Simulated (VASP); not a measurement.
# Ge (I4_1/amd) in VASP: a series of runs

Ge is run at these levels: PBEsol; tasks: single point.

Everything below comes from runs of VASP 6.6.1. Logs are shortened: lines on timing, memory, paths and dates and some standing lists are left out, and cuts for length are marked.

## 1. The cell of the first run

It takes space group I4_1/amd (No. 141, tetragonal). Conventional cell: a = 5.149 Å, b = 5.149 Å, c = 2.795 Å, α = 90.00°, β = 90.00°, γ = 90.00°. Ge (site symmetry -4m2) has 10 Ge at 2.67 to 3.32 Å within 3.5 Å.

## 2. Single point, PBEsol

The input, INCAR:

```
SYSTEM = Ge
  ALGO = Normal
  EDIFF = 1E-6
  ENCUT = 500
  GGA = PS
  GGA_COMPAT = .False.
  ISIF = 2
  ISMEAR = -1
  LASPH = .True.
  LCHARG = .False.
  LREAL = .False.
  LWAVE = .False.
  NBANDS = 21
  NELM = 120
  PREC = Accurate
  SIGMA = 0.05
```

The input, KPOINTS:

```
k-points
0
Gamma
  11 11 11
  0 0 0
```

The input, POSCAR:

```
Ge
1.0
   -2.5744900000      2.5744900000      1.3974130000
    2.5744900000     -2.5744900000      1.3974130000
    2.5744900000      2.5744900000     -1.3974130000
Ge
2
Direct
    0.2500000000      0.7500000000      0.5000000000
    0.5000000000      0.5000000000      0.0000000000
```

Potentials or basis: VASP PAW PBE potentials, release 64 (Ge_d).

Run with:

```console
> cat potpaw_PBE.64/Ge_d/POTCAR > POTCAR
> mpirun -np 1 vasp_std > vasp.out
```

OUTCAR:

```text
SYSTEM = Ge
   EDIFF = 1E-6
   ENCUT = 500
   GGA = PS
   ISIF = 2
   ISMEAR = -1
   LASPH = .True.
   LREAL = .False.
   NELM = 120
   PREC = Accurate

 ion  position               nearest neighbor table
   1  0.250  0.750  0.500-   2 2.67   2 2.67   2 2.67   2 2.67
   2  0.500  0.500  0.000-   1 2.67   1 2.67   1 2.67   1 2.67

  LATTYP: Found a body centered tetragonal cell.
 ALAT       =     5.1489800000
 C/A-ratio  =     0.5427921647

  Lattice vectors:

 A1 = (  -2.5744900000,   2.5744900000,   1.3974130000)
 A2 = (   2.5744900000,  -2.5744900000,   1.3974130000)
 A3 = (   2.5744900000,   2.5744900000,  -1.3974130000)

Analysis of symmetry for initial positions (statically):
=====================================================================
 Subroutine PRICEL returns:
 Original cell was already a primitive cell.

 Routine SETGRP: Setting up the symmetry group for a
 body centered tetragonal supercell.

 Subroutine GETGRP returns: Found 16 space group operations
 (whereof  8 operations were pure point group operations)
 out of a pool of 16 trial point group operations.

The static configuration has the point symmetry D_2d.
 The point group associated with its full space group is D_4h.

Analysis of symmetry for dynamics (positions and initial velocities):
=====================================================================
 Subroutine PRICEL returns:
 Original cell was already a primitive cell.

 Routine SETGRP: Setting up the symmetry group for a
 body centered tetragonal supercell.

 Subroutine GETGRP returns: Found 16 space group operations
 (whereof  8 operations were pure point group operations)
 out of a pool of 16 trial point group operations.

The dynamic configuration has the point symmetry D_2d.
 The point group associated with its full space group is D_4h.

 Subroutine INISYM returns: Found 16 space group operations
 (whereof  8 operations are pure point group operations),
 and found     1 'primitive' translations

----------------------------------------------------------------------------------------

                                     Primitive cell

  volume of cell :      37.0482

  direct lattice vectors                    reciprocal lattice vectors
    -2.574490000  2.574490000  1.397413000     0.000000000  0.194213223  0.357804028
     2.574490000 -2.574490000  1.397413000     0.194213223  0.000000000  0.357804028
     2.574490000  2.574490000 -1.397413000     0.194213223  0.194213223  0.000000000

[... 79 lines left out ...]
   LSORBIT =      F    spin-orbit coupling
   LASPH  =      T    aspherical Exc in radial PAW
   ENCUT  =  500.0 eV  36.75 Ry    6.06 a.u.   7.11  7.11  7.11*2*pi/ulx,y,z
   NELM   =    120;   NELMIN=  2; NELMDL= -5     # of ELM steps
   EDIFF  = 0.1E-05   stopping-criterion for ELM
   LREAL  =      F    real-space projection
   EDIFFG = 0.1E-04   stopping-criterion for IOM
   NSW    =      0    number of steps for IOM
   IBRION =     -1    ionic relax: 0-MD 1-quasi-New 2-CG
   NFREE  =      0    steps in history (QN), initial steepest desc. (CG)
   ISIF   =      2    stress and relaxation
   ISYM   =      2    0-nonsym 1-usesym 2-fastsym
   POTIM  = 0.5000    time-step for ionic-motion
   TEBEG  =    0.0;   TEEND  =   0.0 temperature during run
   PSTRESS=    0.0 pullay stress
   NELECT =      28.0000    total number of electrons
   NUPDOWN=      -1.0000    fix difference up-down
   EMIN   =  10.00;   EMAX   =-10.00  energy-range for DOS
   EFERMI =   0.00;   METHOD = LEGACY
   ISMEAR =    -1;   SIGMA  =   0.05  broadening in eV -4-tet -1-fermi 0-gaus
   EFERMI_NEDOS =   21; number of points for ismear=-14 and -15
   IALGO  =     38    algorithm
   IMIX   =      4    mixing-type and parameters
     AMIX     =   0.40;   BMIX     =  1.00
     AMIX_MAG =   1.60;   BMIX_MAG =  1.00
  volume/ion in A,a.u.               =      18.52       125.01
  Fermi-wavevector in a.u.,A,eV,Ry     =   1.491209  2.817976 30.255324  2.223704
  Thomas-Fermi vector in A             =   2.603893
   LORBIT       =      0    0 simple, 1 ext, 2 COOP (PROOUT), +10 PAW based schemes
   GGA     = PS    functional components
   LHFCALC =     F    Hartree Fock is set to
   AEXX    =    0.0000 exact exchange contribution
   IVDW    =     0    specifies the selected vdW correction
   LEPSILON=     F    determine dielectric tensor
   LRPA    =     F    only Hartree local field effects (RPA)
 non-spin polarized calculation
  energy-cutoff  :      500.00
  volume of cell :       37.05
 maximum number of plane-waves:       958
   NGX = 15   NGY = 15   NGZ = 15

 number of electron      28.0000030 magnetization

 Free energy of the ion-electron system (eV)
  ---------------------------------------------------
  ext. energy  EPLUGINS =         0.00000000
  ---------------------------------------------------
  free energy    TOTEN  =        -9.54100462 eV

  energy without entropy =       -9.53297589  energy(sigma->0) =       -9.53699025

 E-fermi :   6.6787     XC(G=0): -11.4695

 val. band max:        6.6722624498   @ k =   0.4545   0.2727   0.0909
 cond. band min:       6.6831888679   @ k =  -0.1818  -0.2727   0.1818
 fundamental gap:      0.0109264181
 Fermi energy:         6.6786529568

 k-point     1 :       0.0000    0.0000    0.0000
  band No.  band energies     occupation
      1     -18.0129      2.00000
      2     -17.9686      2.00000
      3     -17.9370      2.00000
      4     -17.9362      2.00000
      5     -17.8297      2.00000
      6     -17.8297      2.00000
[... 565 lines left out ...]
     20      18.8741      0.00000
     21      19.2739      0.00000

 [... further k-points ...]

------------------------ aborting loop because EDIFF is reached ----------------------------------------

  FORCE on cell =-STRESS in cart. coord.  units (eV):
  Direction    XX          YY          ZZ          XY          YZ          ZX
  --------------------------------------------------------------------------------------
  -------------------------------------------------------------------------------------
  Total       -0.1545495     -0.1545495     -0.2076961      0.0000000      0.0000000      0.0000000
  in kB       -6.6836103     -6.6836103     -8.9819743      0.0000000      0.0000000      0.0000000
  external PRESSURE =      -7.4497316 kB  Pullay stress =       0.0000000 kB

 VOLUME and BASIS-vectors are now :
 -----------------------------------------------------------------------------
  energy-cutoff  :      500.00
  volume of cell :       37.05
      direct lattice vectors                 reciprocal lattice vectors
    -2.574490000  2.574490000  1.397413000     0.000000000  0.194213223  0.357804028
     2.574490000 -2.574490000  1.397413000     0.194213223  0.000000000  0.357804028
     2.574490000  2.574490000 -1.397413000     0.194213223  0.194213223  0.000000000

 POSITION                                       TOTAL-FORCE (eV/Angst)
 -----------------------------------------------------------------------------------
      2.57449      0.00000      0.69871        -0.000000      0.000000      0.000000
      0.00000      0.00000      1.39741         0.000000     -0.000000     -0.000000
 -----------------------------------------------------------------------------------
    total drift:                                0.000000     -0.000000      0.000000

  FREE ENERGIE OF THE ION-ELECTRON SYSTEM (eV)
  ---------------------------------------------------
  free  energy   TOTEN  =        -9.5410046224 eV

  energy  without entropy=       -9.5329758866  energy(sigma->0) =       -9.53699025
```

OSZICAR:

```text
N       E                     dE             d eps       ncg     rms          rms(c)
DAV:   1     0.171745030990E+03    0.17175E+03   -0.13889E+04  6125   0.375E+03
DAV:   2     0.135890925396E+02   -0.15816E+03   -0.15334E+03  5302   0.580E+02
DAV:   3    -0.896208147842E+01   -0.22551E+02   -0.22365E+02  6140   0.130E+02
DAV:   4    -0.957695083853E+01   -0.61487E+00   -0.61451E+00  5857   0.251E+01
DAV:   5    -0.958592297092E+01   -0.89721E-02   -0.89719E-02  6076   0.330E+00    0.217E+00
DAV:   6    -0.955369565199E+01    0.32227E-01   -0.32639E-02  7187   0.319E+00    0.118E+00
DAV:   7    -0.954152920534E+01    0.12166E-01   -0.17464E-02  7253   0.204E+00    0.137E-01
DAV:   8    -0.954100045458E+01    0.52875E-03   -0.23476E-03  6383   0.888E-01    0.448E-02
DAV:   9    -0.954100431803E+01   -0.38634E-05   -0.55737E-05  6605   0.966E-02    0.999E-03
DAV:  10    -0.954100462241E+01   -0.30439E-06   -0.27048E-06  5244   0.204E-02
   1 F= -.95410046E+01 E0= -.95369903E+01  d E =-.802874E-02
```

Wall time 84 s (1 thread of Intel Xeon (Emerald Rapids), shared host); peak memory 0.2 GiB.

What came out:

```yaml
Free_energy: -9.5410 eV
Pressure: -0.7 GPa
Band_gap_on_the_k_mesh: zero (bands 14 and 15 overlap by 4.72 eV)
```

Stress tensor (GPa, compression positive):
```
-0.67  0.00  0.00
 0.00 -0.67  0.00
 0.00  0.00 -0.90
```

Levels at points of the mesh, in eV from the Fermi level:
```tsv
k point	band 10	band 11	band 12	band 13	band 14	band 15	band 16	band 17	band 18	band 19
(0.00, 0.00, 0.00)	-24.37	-13.34	-4.09	-2.36	-2.36	3.22	7.57	7.57	8.13	8.34
```

Caveat: the PAW data sets were made with another functional, which shifts forces and pressure a little.

## 3. Single point, PBEsol

The input, INCAR:

```
ALGO = Normal
EDIFF = 1E-6
ENCUT = 500
GGA = PS
GGA_COMPAT = F
ISIF = 2
ISMEAR = -1
LASPH = T
LCHARG = F
LREAL = F
LWAVE = F
NBANDS = 21
NELM = 120
PREC = Accurate
SIGMA = 0.025
```

The input, KPOINTS:

```
k-points
0
Gamma
  11 11 11
```

POSCAR is that of step 2.

Potentials or basis: VASP PAW PBE potentials, release 64 (Ge_d).

Run with:

```console
> cat potpaw_PBE.64/Ge_d/POTCAR > POTCAR
> mpirun -np 1 vasp_std > vasp.out
```

OUTCAR:

```text
EDIFF = 1E-6
   ENCUT = 500
   GGA = PS
   ISIF = 2
   ISMEAR = -1
   LASPH = T
   LREAL = F
   NELM = 120
   PREC = Accurate

 ion  position               nearest neighbor table
   1  0.250  0.750  0.500-   2 2.67   2 2.67   2 2.67   2 2.67
   2  0.500  0.500  0.000-   1 2.67   1 2.67   1 2.67   1 2.67

  LATTYP: Found a body centered tetragonal cell.
 ALAT       =     5.1489800000
 C/A-ratio  =     0.5427921647

  Lattice vectors:

 A1 = (  -2.5744900000,   2.5744900000,   1.3974130000)
 A2 = (   2.5744900000,  -2.5744900000,   1.3974130000)
 A3 = (   2.5744900000,   2.5744900000,  -1.3974130000)

Analysis of symmetry for initial positions (statically):
=====================================================================
 Subroutine PRICEL returns:
 Original cell was already a primitive cell.

 Routine SETGRP: Setting up the symmetry group for a
 body centered tetragonal supercell.

 Subroutine GETGRP returns: Found 16 space group operations
 (whereof  8 operations were pure point group operations)
[... 160 lines left out ...]
  ---------------------------------------------------
  free energy    TOTEN  =        -9.53761253 eV

  energy without entropy =       -9.53485238  energy(sigma->0) =       -9.53623245

 E-fermi :   6.6914     XC(G=0): -11.4694

 val. band max:        6.6834713961   @ k =  -0.1818  -0.2727   0.1818
 cond. band min:       6.6977226014   @ k =  -0.4545   0.0909   0.0000
 fundamental gap:      0.0142512053
 Fermi energy:         6.6913548359

 k-point     1 :       0.0000    0.0000    0.0000
  band No.  band energies     occupation
      1     -18.0124      2.00000
      2     -17.9679      2.00000
      3     -17.9365      2.00000
      4     -17.9356      2.00000
      5     -17.8291      2.00000
      6     -17.8291      2.00000
[... 565 lines left out ...]
     20      18.8742      0.00000
     21      19.2741      0.00000

 [... further k-points ...]

------------------------ aborting loop because EDIFF is reached ----------------------------------------

  FORCE on cell =-STRESS in cart. coord.  units (eV):
  Direction    XX          YY          ZZ          XY          YZ          ZX
  --------------------------------------------------------------------------------------
  -------------------------------------------------------------------------------------
  Total       -0.1726470     -0.1726470     -0.1648280      0.0000000      0.0000000      0.0000000
  in kB       -7.4662480     -7.4662480     -7.1281083      0.0000000      0.0000000      0.0000000
  external PRESSURE =      -7.3535348 kB  Pullay stress =       0.0000000 kB

 VOLUME and BASIS-vectors are now :
 -----------------------------------------------------------------------------
  energy-cutoff  :      500.00
  volume of cell :       37.05
      direct lattice vectors                 reciprocal lattice vectors
    -2.574490000  2.574490000  1.397413000     0.000000000  0.194213223  0.357804028
     2.574490000 -2.574490000  1.397413000     0.194213223  0.000000000  0.357804028
     2.574490000  2.574490000 -1.397413000     0.194213223  0.194213223  0.000000000

 POSITION                                       TOTAL-FORCE (eV/Angst)
 -----------------------------------------------------------------------------------
      2.57449      0.00000      0.69871         0.000000      0.000000     -0.000000
      0.00000      0.00000      1.39741        -0.000000     -0.000000      0.000000
 -----------------------------------------------------------------------------------
    total drift:                                0.000000     -0.000000      0.000000

  FREE ENERGIE OF THE ION-ELECTRON SYSTEM (eV)
  ---------------------------------------------------
  free  energy   TOTEN  =        -9.5376125328 eV

  energy  without entropy=       -9.5348523752  energy(sigma->0) =       -9.53623245
```

stdout:

```text
POSCAR found type information on POSCAR Ge
 POSCAR found :  1 types and       2 ions
 scaLAPACK will be used
 -----------------------------------------------------------------------------
|                                                                             |
|                                                                             |
|     You enforced a specific xc type in the INCAR file but a different       |
|     I HOPE YOU KNOW WHAT YOU ARE DOING!                                     |
|                                                                             |
 -----------------------------------------------------------------------------

 LDA part: xc-table for (Slater+PW92), standard interpolation
 POSCAR, INCAR and KPOINTS ok, starting setup
 FFT: planning ... GRIDC
 FFT: planning ... GRID_SOFT
 FFT: planning ... GRID
 WAVECAR not read
 entering main loop
```

Wall time 66 s (1 thread of Intel Xeon (Emerald Rapids), shared host); peak memory 0.2 GiB.

Results:

| Property | Result |
| --- | --- |
| Free energy | -9.5376 eV |
| Pressure | -0.7 GPa |
| Band gap on the k mesh | zero (bands 14 and 15 overlap by 4.72 eV) |

Levels at points of the mesh, in eV from the Fermi level:
```tsv
k point	band 12	band 13	band 14	band 15	band 16	band 17
(0.00, 0.00, 0.00)	-4.10	-2.37	-2.37	3.21	7.56	7.56
```

Caveat: the PAW data sets were made with another functional, which shifts forces and pressure a little.
